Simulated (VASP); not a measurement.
# Ho2O (P6_3mc) in VASP: single point with PBE

Aim: the single point of Ho2O with PBE.

All numbers are computed with VASP 6.6.1; they aren't measurements. Logs are shortened: lines on timing, memory, paths and dates and some standing lists are left out, and cuts for length are marked.

## (1) The cell of the first run

It takes space group P6_3mc (No. 186, hexagonal). Conventional cell: a = 3.639 Å, b = 3.639 Å, c = 12.133 Å, α = 90.00°, β = 90.00°, γ = 120.00°. Ho (site symmetry 3m) has 1 O at 2.24 Å within 3.0 Å. Ho (site symmetry 3m) has 3 O at 2.22 Å within 2.9 Å. O (site symmetry 3m) has 4 Ho at 2.22 to 2.24 Å within 2.9 Å.

## (2) Single point, PBE

INCAR reads:

```
SYSTEM = Ho2O
PREC     = Accurate       ! precision mode
ENCUT    = 600            ! plane-wave cutoff, eV
EDIFF    = 1E-6           ! SCF threshold, eV
ISMEAR   = 0              ! smearing method
SIGMA    = 0.01           ! smearing width, eV
LREAL    = .FALSE.        ! projectors in reciprocal space
LASPH    = .TRUE.         ! aspherical terms in the spheres
NELM     = 200            ! most SCF steps
ALGO     = Normal         ! electronic algorithm
ISIF     = 2              ! what is computed and relaxed
LWAVE    = .FALSE.        ! write WAVECAR
LCHARG   = .FALSE.        ! write CHGCAR
GGA      = PE             ! functional
NBANDS   = 33             ! bands
GGA_COMPAT= .FALSE.      
LMAXMIX  = 6              ! l up to which the mixer works
```

KPOINTS reads:

```
Automatic mesh
0
G
  12 12 4
  0 0 0
```

POSCAR reads:

```
Ho2O
1.0
    3.6386183116      0.0000000000      0.0000000000
   -1.8193091558      3.1511358925      0.0000000000
    0.0000000000      0.0000000000     12.1325905110
Ho O
4 2
Direct
    0.0000000000      0.0000000000      0.4442592988
    0.0000000000      0.0000000000      0.9442592988
    0.3333333333      0.6666666667      0.6874748993
    0.6666666667      0.3333333333      0.1874748993
    0.0000000000      0.0000000000      0.1285310719
    0.0000000000      0.0000000000      0.6285310719
```

Potentials or basis: VASP PAW PBE potentials, release 64 (Ho_3, O), 4f in core.

Started as:

```
> cat potpaw_PBE.64/Ho_3/POTCAR potpaw_PBE.64/O/POTCAR > POTCAR
> mpirun -np 1 vasp_std > vasp.out
```

OUTCAR:

```text
SYSTEM = Ho2O
   PREC = Accurate
   ENCUT = 600
   EDIFF = 1E-6
   ISMEAR = 0
   LREAL = .FALSE.
   LASPH = .TRUE.
   NELM = 200
   ISIF = 2
   GGA = PE

 ion  position               nearest neighbor table
   1  0.000  0.000  0.444-   6 2.24   3 3.62   3 3.62   3 3.62   4 3.76   4 3.76   4 3.76
   2  0.000  0.000  0.944-   5 2.24   4 3.62   4 3.62   4 3.62   3 3.76   3 3.76   3 3.76
   3  0.333  0.667  0.687-   6 2.22   6 2.22   6 2.22   1 3.62   1 3.62   1 3.62   2 3.76   2 3.76
                             2 3.76
   4  0.667  0.333  0.187-   5 2.22   5 2.22   5 2.22   2 3.62   2 3.62   2 3.62   1 3.76   1 3.76
                             1 3.76
   5  0.000  0.000  0.129-   4 2.22   4 2.22   4 2.22   2 2.24
   6  0.000  0.000  0.629-   3 2.22   3 2.22   3 2.22   1 2.24

  LATTYP: Found a hexagonal cell.
 ALAT       =     3.6386183116
 C/A-ratio  =     3.3343949467

  Lattice vectors:

 A1 = (   3.6386183116,   0.0000000000,   0.0000000000)
 A2 = (  -1.8193091558,   3.1511358925,   0.0000000000)
 A3 = (   0.0000000000,   0.0000000000,  12.1325905110)

Analysis of symmetry for initial positions (statically):
=====================================================================
 Subroutine PRICEL returns:
 Original cell was already a primitive cell.

 Routine SETGRP: Setting up the symmetry group for a
 hexagonal supercell.

 Subroutine GETGRP returns: Found 12 space group operations
 (whereof  6 operations were pure point group operations)
 out of a pool of 24 trial point group operations.

The static configuration has the point symmetry C_3v.
 The point group associated with its full space group is C_6v.

Analysis of symmetry for dynamics (positions and initial velocities):
=====================================================================
 Subroutine PRICEL returns:
 Original cell was already a primitive cell.

 Routine SETGRP: Setting up the symmetry group for a
 hexagonal supercell.

 Subroutine GETGRP returns: Found 12 space group operations
 (whereof  6 operations were pure point group operations)
 out of a pool of 24 trial point group operations.

The dynamic configuration has the point symmetry C_3v.
 The point group associated with its full space group is C_6v.

 Subroutine INISYM returns: Found 12 space group operations
 (whereof  6 operations are pure point group operations),
 and found     1 'primitive' translations

----------------------------------------------------------------------------------------
[... 105 lines left out ...]
   IBRION =     -1    ionic relax: 0-MD 1-quasi-New 2-CG
   NFREE  =      0    steps in history (QN), initial steepest desc. (CG)
   ISIF   =      2    stress and relaxation
   ISYM   =      2    0-nonsym 1-usesym 2-fastsym
   POTIM  = 0.5000    time-step for ionic-motion
   TEBEG  =    0.0;   TEEND  =   0.0 temperature during run
   PSTRESS=    0.0 pullay stress
   NELECT =      48.0000    total number of electrons
   NUPDOWN=      -1.0000    fix difference up-down
   EMIN   =  10.00;   EMAX   =-10.00  energy-range for DOS
   EFERMI =   0.00;   METHOD = LEGACY
   ISMEAR =     0;   SIGMA  =   0.01  broadening in eV -4-tet -1-fermi 0-gaus
   EFERMI_NEDOS =   21; number of points for ismear=-14 and -15
   IALGO  =     38    algorithm
   IMIX   =      4    mixing-type and parameters
     AMIX     =   0.40;   BMIX     =  1.00
     AMIX_MAG =   1.60;   BMIX_MAG =  1.00
  volume/ion in A,a.u.               =      23.18       156.46
  Fermi-wavevector in a.u.,A,eV,Ry     =   1.148249  2.169877 17.938961  1.318476
  Thomas-Fermi vector in A             =   2.284925
   LORBIT       =      0    0 simple, 1 ext, 2 COOP (PROOUT), +10 PAW based schemes
   GGA     = PE    functional components
   LHFCALC =     F    Hartree Fock is set to
   AEXX    =    0.0000 exact exchange contribution
   IVDW    =     0    specifies the selected vdW correction
   LEPSILON=     F    determine dielectric tensor
   LRPA    =     F    only Hartree local field effects (RPA)
 non-spin polarized calculation
 Gauss-broadening in eV      SIGMA  =   0.01
  energy-cutoff  :      600.00
  volume of cell :      139.11
 maximum number of plane-waves:      4675
 NGX is ok and might be reduce to    30

 number of electron      47.9999996 magnetization

 Free energy of the ion-electron system (eV)
  ---------------------------------------------------
  ext. energy  EPLUGINS =         0.00000000
  ---------------------------------------------------
  free energy    TOTEN  =       -39.29690593 eV

  energy without entropy =      -39.29690593  energy(sigma->0) =      -39.29690593

 E-fermi :   3.4735     XC(G=0):  -9.9125

 val. band max:        3.4145667529   @ k =   0.2500   0.2500   0.0000
 cond. band min:       3.5231272550   @ k =   0.3333   0.0833   0.0000
 fundamental gap:      0.1085605022
 Fermi energy:         3.4735277586

 k-point     1 :       0.0000    0.0000    0.0000
  band No.  band energies     occupation
      1     -21.2808      2.00000
      2     -21.1445      2.00000
      3     -20.7879      2.00000
      4     -20.7879      2.00000
      5     -20.7847      2.00000
      6     -20.7847      2.00000
[... 853 lines left out ...]
     32       6.2605      0.00000
     33       7.2840      0.00000

 [... further k-points ...]

------------------------ aborting loop because EDIFF is reached ----------------------------------------

  FORCE on cell =-STRESS in cart. coord.  units (eV):
  Direction    XX          YY          ZZ          XY          YZ          ZX
  --------------------------------------------------------------------------------------
  -------------------------------------------------------------------------------------
  Total        0.8169090      0.8169090      0.7679628      0.0000000      0.0000000      0.0000000
  in kB        9.4086457      9.4086457      8.8449130      0.0000000      0.0000000      0.0000000
  external PRESSURE =       9.2207348 kB  Pullay stress =       0.0000000 kB

 VOLUME and BASIS-vectors are now :
 -----------------------------------------------------------------------------
  energy-cutoff  :      600.00
  volume of cell :      139.11
      direct lattice vectors                 reciprocal lattice vectors
     3.638618312  0.000000000  0.000000000     0.274829596  0.158672941  0.000000000
    -1.819309156  3.151135893  0.000000000     0.000000000  0.317345882  0.000000000
     0.000000000  0.000000000 12.132590511     0.000000000  0.000000000  0.082422628

 POSITION                                       TOTAL-FORCE (eV/Angst)
 -----------------------------------------------------------------------------------
      0.00000      0.00000      5.39002        -0.000000      0.000000     -0.103645
      0.00000      0.00000     11.45631         0.000000     -0.000000     -0.103645
     -0.00000      2.10076      8.34085         0.000000      0.000000      0.101079
      1.81931      1.05038      2.27456        -0.000000      0.000000      0.101079
      0.00000      0.00000      1.55941         0.000000      0.000000      0.002566
      0.00000      0.00000      7.62571        -0.000000     -0.000000      0.002566
 -----------------------------------------------------------------------------------
    total drift:                                0.000000      0.000000      0.001929

  FREE ENERGIE OF THE ION-ELECTRON SYSTEM (eV)
  ---------------------------------------------------
  free  energy   TOTEN  =       -39.2969059322 eV

  energy  without entropy=      -39.2969059322  energy(sigma->0) =      -39.29690593
```

It took 3.3 min on 1 thread of Intel Xeon 6975P-C (Granite Rapids), shared host; peak memory 0.44 GiB.

Results:

* Free energy: -39.2969 eV
* Pressure: 0.9 GPa
* Largest force: 0.104 eV/Å
* Band gap on the k mesh: 0.11 eV (least direct gap 0.15 eV)

Forces in eV/Å, atoms in the order of the input:
```
Ho   0.000  0.000 -0.104
Ho   0.000  0.000 -0.104
Ho   0.000  0.000  0.101
Ho   0.000  0.000  0.101
O    0.000  0.000  0.003
O    0.000  0.000  0.003
```

Caveat: spin-orbit coupling is left out, which moves the levels of the heavy elements; the 4f electrons are frozen in the core, so they carry no moment and show no levels.
